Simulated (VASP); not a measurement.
# SiO2 (Fm-3m) in VASP: a series of runs, part 2 of 2

VASP 6.6.1. Earlier steps stand in the parts before.

## (3) Single point, PBE

Input file INCAR:

```
SYSTEM = SiO2
PREC = Accurate
ENCUT = 600
EDIFF = 1E-6
ISMEAR = 0
SIGMA = 0.01
LREAL = .FALSE.
LASPH = .TRUE.
NELM = 120
ALGO = Normal
ISIF = 2
LWAVE = .FALSE.
LCHARG = .FALSE.
GGA = PE
NBANDS = 15
GGA_COMPAT = .FALSE.
```

Input file KPOINTS:

```
regular mesh
0
G
  6 6 6
  0 0 0
```

Input file POSCAR:

```
SiO2
1.0
    0.0000000000      2.2641691167      2.2641691167
    2.2641691167      0.0000000000      2.2641691167
    2.2641691167      2.2641691167      0.0000000000
Si O
1 2
Direct
    0.0000000000      0.0000000000      0.0000000000
    0.2500000000      0.2500000000      0.2500000000
    0.7500000000      0.7500000000      0.7500000000
```

Potentials or basis: VASP PAW PBE potentials, release 64 (Si, O).

The run is started by

```console
$ cat potpaw_PBE.64/Si/POTCAR potpaw_PBE.64/O/POTCAR > POTCAR
$ mpirun -np 1 vasp_std > vasp.out
```

OUTCAR:

```text
SYSTEM = SiO2
   PREC = Accurate
   ENCUT = 600
   EDIFF = 1E-6
   ISMEAR = 0
   LREAL = .FALSE.
   LASPH = .TRUE.
   NELM = 120
   ISIF = 2
   GGA = PE

 ion  position               nearest neighbor table
   1  0.000  0.000  0.000-   2 1.96   3 1.96   3 1.96   3 1.96   3 1.96   2 1.96   2 1.96   2 1.96

   2  0.250  0.250  0.250-   1 1.96   1 1.96   1 1.96   1 1.96
   3  0.750  0.750  0.750-   1 1.96   1 1.96   1 1.96   1 1.96

  LATTYP: Found a face centered cubic cell.
 ALAT       =     4.5283382334

  Lattice vectors:

 A1 = (   0.0000000000,   2.2641691167,   2.2641691167)
 A2 = (   2.2641691167,   0.0000000000,   2.2641691167)
 A3 = (   2.2641691167,   2.2641691167,   0.0000000000)

Analysis of symmetry for initial positions (statically):
=====================================================================
 Subroutine PRICEL returns:
 Original cell was already a primitive cell.

 Routine SETGRP: Setting up the symmetry group for a
 face centered cubic supercell.

 Subroutine GETGRP returns: Found 48 space group operations
 (whereof 48 operations were pure point group operations)
 out of a pool of 48 trial point group operations.

The static configuration has the point symmetry O_h .

Analysis of symmetry for dynamics (positions and initial velocities):
=====================================================================
 Subroutine PRICEL returns:
 Original cell was already a primitive cell.

 Routine SETGRP: Setting up the symmetry group for a
 face centered cubic supercell.

 Subroutine GETGRP returns: Found 48 space group operations
 (whereof 48 operations were pure point group operations)
 out of a pool of 48 trial point group operations.

The dynamic configuration has the point symmetry O_h .

 Subroutine INISYM returns: Found 48 space group operations
 (whereof 48 operations are pure point group operations),
 and found     1 'primitive' translations

----------------------------------------------------------------------------------------

[... 117 lines left out ...]
 Gauss-broadening in eV      SIGMA  =   0.01
  energy-cutoff  :      600.00
  volume of cell :       23.21
 maximum number of plane-waves:       786
 NGX is ok and might be reduce to    28

 number of electron      16.0000000 magnetization

 Free energy of the ion-electron system (eV)
  ---------------------------------------------------
  ext. energy  EPLUGINS =         0.00000000
  ---------------------------------------------------
  free energy    TOTEN  =       -19.90757743 eV

  energy without entropy =      -19.90757743  energy(sigma->0) =      -19.90757743

 E-fermi :   9.7577     XC(G=0): -12.4158

 val. band max:        9.6584286239   @ k =   0.5000   0.5000   0.0000
 cond. band min:      11.7164430976   @ k =   0.5000   0.5000   0.0000
 fundamental gap:      2.0580144737
 Fermi energy:         9.7577194985

 k-point     1 :       0.0000    0.0000    0.0000
  band No.  band energies     occupation
      1     -13.3305      2.00000
      2      -6.4199      2.00000
      3       3.8239      2.00000
      4       3.8239      2.00000
      5       3.8239      2.00000
      6       7.3831      2.00000
      7       7.3831      2.00000
      8       7.3831      2.00000
      9      11.8830      0.00000
     10      15.6028      0.00000
     11      15.6028      0.00000
     12      15.6028      0.00000
     13      22.0876      0.00000
     14      22.0876      0.00000
[... 257 lines left out ...]
      2      -9.0330      2.00000
      3      -1.4019      2.00000
      4       0.6959      2.00000
      5       3.0915      2.00000
      6       6.5226      2.00000
      7       8.8380      2.00000
      8       9.4537      2.00000
      9      13.5206      0.00000
     10      18.8984      0.00000
     11      19.3256      0.00000
     12      21.4059      0.00000
     13      22.5137      0.00000
     14      26.0054      0.00000
     15      28.2783      0.00000

------------------------ aborting loop because EDIFF is reached ----------------------------------------

  FORCE on cell =-STRESS in cart. coord.  units (eV):
  Direction    XX          YY          ZZ          XY          YZ          ZX
  --------------------------------------------------------------------------------------
  -------------------------------------------------------------------------------------
  Total        1.4428136      1.4428136      1.4428136      0.0000000      0.0000000      0.0000000
  in kB       99.5781931     99.5781931     99.5781931      0.0000000      0.0000000      0.0000000
  external PRESSURE =      99.5781931 kB  Pullay stress =       0.0000000 kB

 VOLUME and BASIS-vectors are now :
 -----------------------------------------------------------------------------
  energy-cutoff  :      600.00
  volume of cell :       23.21
      direct lattice vectors                 reciprocal lattice vectors
     0.000000000  2.264169117  2.264169117    -0.220831561  0.220831561  0.220831561
     2.264169117  0.000000000  2.264169117     0.220831561 -0.220831561  0.220831561
     2.264169117  2.264169117  0.000000000     0.220831561  0.220831561 -0.220831561

 POSITION                                       TOTAL-FORCE (eV/Angst)
 -----------------------------------------------------------------------------------
      0.00000      0.00000      0.00000         0.000000     -0.000000      0.000000
      1.13208      1.13208      1.13208        -0.000000      0.000000      0.000000
      3.39625      3.39625      3.39625        -0.000000     -0.000000     -0.000000
 -----------------------------------------------------------------------------------
    total drift:                                0.000000      0.000000      0.000000

  FREE ENERGIE OF THE ION-ELECTRON SYSTEM (eV)
  ---------------------------------------------------
  free  energy   TOTEN  =       -19.9075774266 eV

  energy  without entropy=      -19.9075774266  energy(sigma->0) =      -19.90757743
```

OSZICAR:

```text
N       E                     dE             d eps       ncg     rms          rms(c)
DAV:   1     0.576665496872E+02    0.57667E+02   -0.95030E+03   504   0.114E+03
DAV:   2    -0.204275179449E+02   -0.78094E+02   -0.70567E+02   620   0.236E+02
DAV:   3    -0.226271656444E+02   -0.21996E+01   -0.21945E+01   613   0.376E+01
DAV:   4    -0.226346730124E+02   -0.75074E-02   -0.75071E-02   543   0.260E+00
DAV:   5    -0.226347129162E+02   -0.39904E-04   -0.39903E-04   620   0.183E-01    0.110E+01
DAV:   6    -0.199057548783E+02    0.27290E+01   -0.52787E+00   501   0.214E+01    0.408E+00
DAV:   7    -0.199078841193E+02   -0.21292E-02   -0.26563E-01   571   0.424E+00    0.174E+00
DAV:   8    -0.199056601129E+02    0.22240E-02   -0.14418E-02   508   0.131E+00    0.516E-01
DAV:   9    -0.199073209685E+02   -0.16609E-02   -0.27190E-03   522   0.518E-01    0.172E-01
DAV:  10    -0.199075871301E+02   -0.26616E-03   -0.57542E-04   501   0.184E-01    0.316E-02
DAV:  11    -0.199075735245E+02    0.13606E-04   -0.33584E-05   592   0.514E-02    0.730E-03
DAV:  12    -0.199075773233E+02   -0.37988E-05   -0.50618E-06   494   0.176E-02    0.263E-03
DAV:  13    -0.199075774266E+02   -0.10329E-06   -0.55529E-08   492   0.185E-03
   1 F= -.19907577E+02 E0= -.19907577E+02  d E =-.119784E-46
```

stdout:

```text
POSCAR found type information on POSCAR SiO
 POSCAR found :  2 types and       3 ions
 scaLAPACK will be used
 LDA part: xc-table for (Slater+PW92), standard interpolation
 POSCAR, INCAR and KPOINTS ok, starting setup
 FFT: planning ... GRIDC
 FFT: planning ... GRID_SOFT
 FFT: planning ... GRID
 WAVECAR not read
 entering main loop
```

It took 8.9 s on 1 thread of Intel Xeon 8259CL, shared host; peak memory 0.15 GiB.

Results:

* Free energy: -19.9076 eV
* Pressure: 10.0 GPa
* Band gap on the k mesh: 2.06 eV

Levels at points of the mesh, in eV from the valence-band top:
```
           k point  band 6  band 7  band 8  band 9  band 10  band 11
(0.00, 0.00, 0.00)   -2.28   -2.28   -2.28    2.22     5.94     5.94
(0.50, 0.00, 0.00)   -5.11   -4.52   -4.52    6.06     9.85    10.10
(0.50, 0.50, 0.00)   -1.00   -1.00    0.00    2.06     8.25    11.25
```

Caveat: the cell stands under pressure; the structure was generated, so it needn't be the stable form of SiO2.

## (4) Single point, PBE

Input file INCAR:

```
PREC = Accurate ; ENCUT = 600
EDIFF = 1E-6 ; ISMEAR = 0
SIGMA = 0.05 ; LREAL = F
LASPH = T ; NELM = 120
ALGO = Normal ; ISIF = 2
LWAVE = F ; LCHARG = T
GGA = PE ; LELF = T
LVHAR = T ; NBANDS = 15
GGA_COMPAT = F
```

Input file KPOINTS:

```
regular mesh
0
Gamma
  6 6 6
```

POSCAR is that of step 3.

Potentials or basis: VASP PAW PBE potentials, release 64 (Si, O).

The run is started by

```console
$ cat potpaw_PBE.64/Si/POTCAR potpaw_PBE.64/O/POTCAR > POTCAR
$ mpirun -np 1 vasp_std > vasp.out
```

OUTCAR:

```text
PREC = Accurate
   ENCUT = 600
   EDIFF = 1E-6
   ISMEAR = 0
   LREAL = F
   LASPH = T
   NELM = 120
   ISIF = 2
   GGA = PE

 ion  position               nearest neighbor table
   1  0.000  0.000  0.000-   2 1.96   3 1.96   3 1.96   3 1.96   3 1.96   2 1.96   2 1.96   2 1.96

   2  0.250  0.250  0.250-   1 1.96   1 1.96   1 1.96   1 1.96
   3  0.750  0.750  0.750-   1 1.96   1 1.96   1 1.96   1 1.96

  LATTYP: Found a face centered cubic cell.
 ALAT       =     4.5283382334

  Lattice vectors:

 A1 = (   0.0000000000,   2.2641691167,   2.2641691167)
 A2 = (   2.2641691167,   0.0000000000,   2.2641691167)
 A3 = (   2.2641691167,   2.2641691167,   0.0000000000)

Analysis of symmetry for initial positions (statically):
=====================================================================
 Subroutine PRICEL returns:
 Original cell was already a primitive cell.

 Routine SETGRP: Setting up the symmetry group for a
 face centered cubic supercell.

 Subroutine GETGRP returns: Found 48 space group operations
 (whereof 48 operations were pure point group operations)
[... 173 lines left out ...]
      7       7.3831      2.00000
      8       7.3831      2.00000
      9      11.8830      0.00000
     10      15.6028      0.00000
     11      15.6028      0.00000
     12      15.6028      0.00000
     13      22.0876      0.00000
     14      22.0876      0.00000
[... 257 lines left out ...]
      2      -9.0330      2.00000
      3      -1.4019      2.00000
      4       0.6959      2.00000
      5       3.0915      2.00000
      6       6.5226      2.00000
      7       8.8380      2.00000
      8       9.4537      2.00000
      9      13.5206      0.00000
     10      18.8984      0.00000
     11      19.3256      0.00000
     12      21.4059      0.00000
     13      22.5137      0.00000
     14      26.0054      0.00000
     15      28.2783      0.00000

------------------------ aborting loop because EDIFF is reached ----------------------------------------

  FORCE on cell =-STRESS in cart. coord.  units (eV):
  Direction    XX          YY          ZZ          XY          YZ          ZX
  --------------------------------------------------------------------------------------
  -------------------------------------------------------------------------------------
  Total        1.4428136      1.4428136      1.4428136      0.0000000      0.0000000      0.0000000
  in kB       99.5781930     99.5781930     99.5781930      0.0000000      0.0000000      0.0000000
  external PRESSURE =      99.5781930 kB  Pullay stress =       0.0000000 kB

 VOLUME and BASIS-vectors are now :
 -----------------------------------------------------------------------------
  energy-cutoff  :      600.00
  volume of cell :       23.21
      direct lattice vectors                 reciprocal lattice vectors
     0.000000000  2.264169117  2.264169117    -0.220831561  0.220831561  0.220831561
     2.264169117  0.000000000  2.264169117     0.220831561 -0.220831561  0.220831561
     2.264169117  2.264169117  0.000000000     0.220831561  0.220831561 -0.220831561

 POSITION                                       TOTAL-FORCE (eV/Angst)
 -----------------------------------------------------------------------------------
      0.00000      0.00000      0.00000        -0.000000      0.000000     -0.000000
      1.13208      1.13208      1.13208        -0.000000     -0.000000      0.000000
      3.39625      3.39625      3.39625         0.000000      0.000000     -0.000000
 -----------------------------------------------------------------------------------
    total drift:                                0.000000      0.000000      0.000000

  FREE ENERGIE OF THE ION-ELECTRON SYSTEM (eV)
  ---------------------------------------------------
  free  energy   TOTEN  =       -19.9075774266 eV

  energy  without entropy=      -19.9075774266  energy(sigma->0) =      -19.90757743
```

stdout:

```text
POSCAR found type information on POSCAR SiO
 POSCAR found :  2 types and       3 ions
 scaLAPACK will be used
 LDA part: xc-table for (Slater+PW92), standard interpolation
 POSCAR, INCAR and KPOINTS ok, starting setup
 FFT: planning ... GRIDC
 FFT: planning ... GRID_SOFT
 FFT: planning ... GRID
 WAVECAR not read
 entering main loop
```

Run time: 9.8 s. Hardware: 1 thread of Intel Xeon 8259CL, shared host; peak memory 0.15 GiB.

What came out:

| Property | Result |
| --- | --- |
| Free energy | -19.9076 eV |
| Pressure | 10.0 GPa |
| Band gap on the k mesh | 2.06 eV |

Levels at points of the mesh, in eV from the valence-band top:
| k point | band 4 | band 5 | band 6 | band 7 | band 8 | band 9 | band 10 | band 11 | band 12 | band 13 |
| --- | --- | --- | --- | --- | --- | --- | --- | --- | --- | --- |
| (0.00, 0.00, 0.00) | -5.83 | -5.83 | -2.28 | -2.28 | -2.28 | 2.22 | 5.94 | 5.94 | 5.94 | 12.43 |
| (0.50, 0.00, 0.00) | -5.27 | -5.27 | -5.11 | -4.52 | -4.52 | 6.06 | 9.85 | 10.10 | 10.10 | 13.81 |
| (0.50, 0.50, 0.00) | -8.19 | -8.19 | -1.00 | -1.00 | 0.00 | 2.06 | 8.25 | 11.25 | 12.78 | 12.78 |

Caveat: the cell stands under pressure; the structure was generated, so it needn't be the stable form of SiO2.

## (5) Single point, PBE-based screened hybrid with 35 % exact exchange

POSCAR is that of step 4.

Input file INCAR.step1:

```
SYSTEM = SiO2
PREC = Accurate
ENCUT = 520
EDIFF = 1E-5
ISMEAR = 0
SIGMA = 0.01
LREAL = .False.
LASPH = .True.
NELM = 120
ALGO = Normal
ISIF = 2
LWAVE = .True.
GGA = PE
NBANDS = 15
GGA_COMPAT = .False.
```

Input file INCAR.step2:

```
SYSTEM = SiO2
PREC = Accurate
ENCUT = 520
EDIFF = 1E-6
ISMEAR = 0
SIGMA = 0.01
LREAL = .False.
LASPH = .True.
NELM = 120
ALGO = Normal
ISIF = 2
LWAVE = .False.
LCHARG = .True.
GGA = PE
LHFCALC = .True.
AEXX = 0.35
HFSCREEN = 0.1
PRECFOCK = Normal
LELF = .True.
LVHAR = .True.
ISTART = 1
NBANDS = 15
GGA_COMPAT = .False.
```

Input file KPOINTS:

```
Automatic mesh
0
Gamma
  4 4 4
  0 0 0
```

The run is started by

```console
$ cat potpaw_PBE.64/Si/POTCAR potpaw_PBE.64/O/POTCAR > POTCAR
$ cp INCAR.step1 INCAR
$ mpirun -np 1 vasp_std > vasp.out
$ cp INCAR.step2 INCAR
$ mpirun -np 1 vasp_std > vasp.out
```

Wall time 3.1 min (1 thread of Intel Xeon 8259CL, shared host); peak memory 0.24 GiB.

Results (log left out):

```yaml
Free_energy: -28.3115 eV
Pressure: -9.9 GPa
Band_gap_on_the_k_mesh: 4.74 eV
```

Levels at points of the mesh, in eV from the valence-band top:
```tsv
k point	band 6	band 7	band 8	band 9	band 10	band 11
(0.00, 0.00, 0.00)	-2.53	-2.53	-2.53	4.97	8.89	8.89
(0.50, 0.00, 0.00)	-5.61	-4.98	-4.98	9.24	13.06	13.56
(0.50, 0.50, 0.00)	-1.11	-1.11	0.00	4.74	11.41	14.76
```

Caveat: the k points lie up to 0.60 Å⁻¹ apart; the structure was generated, so it needn't be the stable form of SiO2; the PAW data sets were made with another functional, which shifts forces and pressure a little. A k mesh can miss the band edges.

## (6) Summary

| level | k mesh | cutoff (eV) | smearing | grid for exact exchange (PRECFOCK) | share of exact exchange | screening parameter | gap on the mesh (eV) | pressure (GPa) |
| --- | --- | --- | --- | --- | --- | --- | --- | --- |
| PBE | 6 × 6 × 6 | 600 | fermi-dirac 0.001 eV | - | - | - | 2.06 | 10.0 |
| PBE | 6 × 6 × 6 | 600 | gaussian 0.01 eV | - | - | - | 2.06 | 10.0 |
| PBE | 6 × 6 × 6 | 600 | gaussian 0.05 eV | - | - | - | 2.06 | 10.0 |
| PBE-based screened hybrid with 35 % exact exchange | 4 × 4 × 4 | 520 | gaussian 0.01 eV | Normal | 0.35 | 0.1 1/Å | 4.74 | -9.9 |

Alike in all rows: task single point; potentials or basis VASP PAW PBE potentials, release 64 (Si, O); no spin polarisation; cell as given.

Caveats: some runs use coarse meshes; the structure was generated, so it needn't be the stable form of SiO2; the cell stands under pressure (at least some runs); the PAW data sets were made with another functional, which shifts forces and pressure a little (at least some runs).

Total energies depend on the potentials used, so only differences within one code and one set of settings carry meaning.
